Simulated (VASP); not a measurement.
# CsH in VASP: further runs, part 2 of 2

VASP 6.6.1.

## Step 5: Relaxation of the atoms, r2SCAN (equal xy, yz and zx engineering shears of -0.5 %)

File POSCAR:

```
CsH
1.0
    3.8184085400     -0.0095460214     -0.0095460214
   -0.0095460214      3.8184085400     -0.0095460214
   -0.0095460214     -0.0095460214      3.8184085400
Cs H
1 1
Direct
    0.0000000000      0.0000000000      0.0000000000
    0.5000000000      0.5000000000      0.5000000000
```

File INCAR.step1:

```
PREC     = Accurate       # precision mode
ENCUT    = 500            # plane-wave cutoff, eV
ISMEAR   = 0              # smearing method
SIGMA    = 0.01           # smearing width, eV
LREAL    = False          # projectors in reciprocal space
LASPH    = True           # aspherical terms in the spheres
NELM     = 120            # most SCF steps
GGA      = PE             # functional
ALGO     = Normal         # electronic algorithm
EDIFF    = 1E-5           # SCF threshold, eV
LWAVE    = True           # write WAVECAR
LCHARG   = False          # write CHGCAR
GGA_COMPAT= False        
IBRION   = 2              # ionic algorithm
EDIFFG   = -0.01          # ionic threshold
NELMIN   = 4            
NSW      = 100            # ionic steps
```

File INCAR.step2:

```
PREC     = Accurate       # precision mode
ENCUT    = 500            # plane-wave cutoff, eV
EDIFF    = 1E-7           # SCF threshold, eV
ISMEAR   = 0              # smearing method
SIGMA    = 0.01           # smearing width, eV
LREAL    = False          # projectors in reciprocal space
LASPH    = True           # aspherical terms in the spheres
NELM     = 120            # most SCF steps
ALGO     = Normal         # electronic algorithm
ISIF     = 2              # what is computed and relaxed
LWAVE    = False          # write WAVECAR
LCHARG   = False          # write CHGCAR
METAGGA  = R2SCAN         # meta-GGA
LMIXTAU  = True         
IBRION   = 2              # ionic algorithm
NSW      = 50             # ionic steps
EDIFFG   = -0.002         # ionic threshold
ISTART   = 1            
GGA_COMPAT= False        
NELMIN   = 4
```

File KPOINTS:

```
regular mesh
0
Gamma
  6 6 6
```

Potentials or basis: VASP PAW PBE potentials, release 64 (Cs_sv, H).

Started as:

```console
$ cat potpaw_PBE.64/Cs_sv/POTCAR potpaw_PBE.64/H/POTCAR > POTCAR
$ cp INCAR.step1 INCAR
$ mpirun -np 1 vasp_std > vasp.out
$ cp INCAR.step2 INCAR
$ mpirun -np 1 vasp_std > vasp.out
```

OUTCAR:

```text
PREC = Accurate
   ENCUT = 500
   EDIFF = 1E-7
   ISMEAR = 0
   LREAL = False
   LASPH = True
   NELM = 120
   ISIF = 2
   METAGGA = R2SCAN
   IBRION = 2
   NSW = 50
   EDIFFG = -0.002
   ISTART = 1
   NELMIN = 4

 ion  position               nearest neighbor table
   1  0.000  0.000  0.000-
   2  0.500  0.500  0.500-

  LATTYP: Found a trigonal (rhomboedric) cell.
 ALAT       =     3.8184324050
 COS(alpha) =    -0.0049936876

  Lattice vectors:

 A1 = (   3.8184085400,  -0.0095460214,  -0.0095460214)
 A2 = (  -0.0095460214,   3.8184085400,  -0.0095460214)
 A3 = (  -0.0095460214,  -0.0095460214,   3.8184085400)

Analysis of symmetry for initial positions (statically):
=====================================================================
 Subroutine PRICEL returns:
 Original cell was already a primitive cell.

 Routine SETGRP: Setting up the symmetry group for a
 trigonal (rhombohedral) supercell.

 Subroutine GETGRP returns: Found 12 space group operations
 (whereof 12 operations were pure point group operations)
 out of a pool of 12 trial point group operations.

[... 170 lines left out ...]
 k-point     1 :       0.0000    0.0000    0.0000
  band No.  band energies     occupation
      1     -22.0084      2.00000
      2      -7.7001      2.00000
      3      -7.6974      2.00000
      4      -7.6974      2.00000
      5      -1.4230      2.00000
      6       4.2829      0.00000
      7       4.2829      0.00000
      8       8.4497      0.00000
      9      10.4530      0.00000
[... 265 lines left out ...]
 k-point    24 :      -0.3333    0.5000    0.1667
  band No.  band energies     occupation
      1     -21.6930      2.00000
      2      -8.9311      2.00000
      3      -8.5524      2.00000
      4      -7.8013      2.00000
      5      -0.3564      2.00000
      6       5.2714      0.00000
      7       5.5509      0.00000
      8       6.8321      0.00000
      9       7.2899      0.00000

 [... further k-points ...]

------------------------ aborting loop because EDIFF is reached ----------------------------------------

  FORCE on cell =-STRESS in cart. coord.  units (eV):
  Direction    XX          YY          ZZ          XY          YZ          ZX
  --------------------------------------------------------------------------------------
  -------------------------------------------------------------------------------------
  Total       -0.0010488     -0.0010488     -0.0010488      0.0105927      0.0105927      0.0105927
  in kB       -0.0301841     -0.0301841     -0.0301841      0.3048449      0.3048449      0.3048449
  external PRESSURE =      -0.0301841 kB  Pullay stress =       0.0000000 kB

 VOLUME and BASIS-vectors are now :
 -----------------------------------------------------------------------------
  energy-cutoff  :      500.00
  volume of cell :       55.67
      direct lattice vectors                 reciprocal lattice vectors
     3.818408540 -0.009546021 -0.009546021     0.261892493  0.000656372  0.000656372
    -0.009546021  3.818408540 -0.009546021     0.000656372  0.261892493  0.000656372
    -0.009546021 -0.009546021  3.818408540     0.000656372  0.000656372  0.261892493

 POSITION                                       TOTAL-FORCE (eV/Angst)
 -----------------------------------------------------------------------------------
      0.00000      0.00000      0.00000        -0.000000      0.000000      0.000000
      1.89966      1.89966      1.89966         0.000000     -0.000000      0.000000
 -----------------------------------------------------------------------------------
    total drift:                               -0.000000      0.000000      0.000000

  FREE ENERGIE OF THE ION-ELECTRON SYSTEM (eV)
  ---------------------------------------------------
  free  energy   TOTEN  =       -28.9563982676 eV

  energy  without entropy=      -28.9563982676  energy(sigma->0) =      -28.95639827

 reached required accuracy - stopping structural energy minimisation
```

OUTCAR.step1:

```text
PREC = Accurate
   ENCUT = 500
   ISMEAR = 0
   LREAL = False
   LASPH = True
   NELM = 120
   GGA = PE
[... 513 lines left out ...]
      0.00000      0.00000      0.00000        -0.000000     -0.000000      0.000000
      1.89966      1.89966      1.89966         0.000000      0.000000     -0.000000
 -----------------------------------------------------------------------------------
    total drift:                                0.000000      0.000000      0.000000

  FREE ENERGIE OF THE ION-ELECTRON SYSTEM (eV)
  ---------------------------------------------------
  free  energy   TOTEN  =        -4.4448951024 eV

  energy  without entropy=       -4.4448951024  energy(sigma->0) =       -4.44489510

 reached required accuracy - stopping structural energy minimisation
```

Wall time 44 s (1 thread of Intel Xeon 8481C, shared host); peak memory 0.17 GiB.

What came out:

```yaml
Free_energy: -28.9564 eV
Pressure_after_relaxing: 0.0 GPa
Band_gap_on_the_k_mesh: 3.13 eV
```

Final structure:
```cif
data_structure
_symmetry_space_group_name_H-M 'P 1'
_symmetry_Int_Tables_number 1
_cell_length_a 3.8184
_cell_length_b 3.8184
_cell_length_c 3.8184
_cell_angle_alpha 90.286
_cell_angle_beta 90.286
_cell_angle_gamma 90.286
_cell_volume 55.67
loop_
_atom_site_label
_atom_site_type_symbol
_atom_site_fract_x
_atom_site_fract_y
_atom_site_fract_z
_atom_site_occupancy
Cs1 Cs 0.00000 0.00000 0.00000 1
H1 H 0.50000 0.50000 0.50000 1
```

Levels at points of the mesh, in eV from the valence-band top:
```
           k point  band 2  band 3  band 4  band 5  band 6  band 7  band 8  band 9
(0.00, 0.00, 0.00)   -8.18   -8.17   -8.17   -1.90    3.81    3.81    7.97    9.98
(0.50, 0.00, 0.00)   -9.70   -8.02   -8.02   -0.25    3.21    4.60    6.59    6.61
(0.50, 0.50, 0.00)   -9.39   -9.38   -7.88   -1.23    4.99    6.84    7.40    7.45
(0.50, 0.50, 0.50)   -9.16   -9.16   -9.15    0.00    3.13    3.13    3.18   12.32
```

Caveat: the cell differs from its parent crystal (equal xy, yz and zx engineering shears of -0.5 %); the PAW data sets were made with another functional, which shifts forces and pressure a little; spin-orbit coupling is left out, which moves the levels of the heavy elements. A k mesh can miss the band edges.

## Step 6: Single point, r2SCAN (equal xy, yz and zx engineering shears of +0.5 %)

File POSCAR:

```
CsH
1.0
    3.8184085400      0.0095460214      0.0095460214
    0.0095460214      3.8184085400      0.0095460214
    0.0095460214      0.0095460214      3.8184085400
Cs H
1 1
Direct
    0.0000000000      0.0000000000      0.0000000000
    0.5000000000      0.5000000000      0.5000000000
```

File INCAR.step1:

```
SYSTEM = CsH
  PREC = Accurate
  ENCUT = 550
  ISMEAR = 0
  SIGMA = 0.01
  LREAL = .FALSE.
  LASPH = .TRUE.
  NELM = 120
  NBANDS = 12
  GGA = PE
  ALGO = Normal
  EDIFF = 1E-5
  LWAVE = .TRUE.
  LCHARG = .FALSE.
  GGA_COMPAT = .FALSE.
```

File INCAR.step2:

```
SYSTEM = CsH
  PREC = Accurate
  ENCUT = 550
  EDIFF = 1E-6
  ISMEAR = 0
  SIGMA = 0.01
  LREAL = .FALSE.
  LASPH = .TRUE.
  NELM = 120
  ALGO = Normal
  ISIF = 2
  LWAVE = .FALSE.
  LCHARG = .TRUE.
  METAGGA = R2SCAN
  LMIXTAU = .TRUE.
  LELF = .TRUE.
  LVHAR = .TRUE.
  NBANDS = 12
  ISTART = 1
  GGA_COMPAT = .FALSE.
```

File KPOINTS:

```
regular mesh
0
G
  6 6 6
  0 0 0
```

Potentials or basis: VASP PAW PBE potentials, release 64 (Cs_sv, H).

Started as:

```console
$ cat potpaw_PBE.64/Cs_sv/POTCAR potpaw_PBE.64/H/POTCAR > POTCAR
$ cp INCAR.step1 INCAR
$ mpirun -np 1 vasp_std > vasp.out
$ cp INCAR.step2 INCAR
$ mpirun -np 1 vasp_std > vasp.out
```

Wall time 51 s (1 thread of Intel Xeon 8481C, shared host); peak memory 0.18 GiB.

Results (log left out):

```
Free energy            : -28.9566 eV
Pressure               : 0.0 GPa
Band gap on the k mesh : 3.12 eV
```

Levels at points of the mesh, in eV from the valence-band top:
```csv
k point,band 3,band 4,band 5,band 6,band 7,band 8
"(0.00, 0.00, 0.00)",-8.17,-8.17,-1.90,3.81,3.81,7.97
"(0.50, 0.00, 0.00)",-8.02,-8.02,-0.25,3.21,4.60,6.59
"(0.50, 0.50, 0.00)",-9.38,-7.88,-1.23,4.99,6.84,7.40
"(0.50, 0.50, 0.50)",-9.15,-9.15,0.00,3.12,3.17,3.17
```

Caveat: the cell differs from its parent crystal (equal xy, yz and zx engineering shears of +0.5 %); the PAW data sets were made with another functional, which shifts forces and pressure a little; spin-orbit coupling is left out, which moves the levels of the heavy elements. A k mesh can miss the band edges.

## Step 7: Overview

```csv
task,cell,cutoff (eV),gap on the mesh (eV),pressure (GPa)
single point,"a = 3.818, b = 3.818, c = 3.838 Å, 2 atoms, atomic positions A",550,3.13,0.0
single point,"a = 3.818 Å, 2 atoms, atomic positions B",550,3.15,0.0
single point,"a = 3.818 Å, angles 90.3°, 2 atoms, atomic positions A",550,3.14,0.0
relaxation of the atoms,"atoms relaxed from a = 3.818 Å, angles 90.3°, 2 atoms, atomic positions A",500,3.13,0.0
single point,"a = 3.818 Å, angles 89.7°, 2 atoms, atomic positions A",550,3.12,0.0
```

Alike in all rows: level r2SCAN; potentials or basis VASP PAW PBE potentials, release 64 (Cs_sv, H); no spin polarisation; k mesh 6 × 6 × 6; smearing gaussian 0.01 eV.

Caveats: the PAW data sets were made with another functional, which shifts forces and pressure a little; spin-orbit coupling is left out, which moves the levels of the heavy elements.

Total energies depend on the potentials used, so only differences within one code and one set of settings carry meaning.
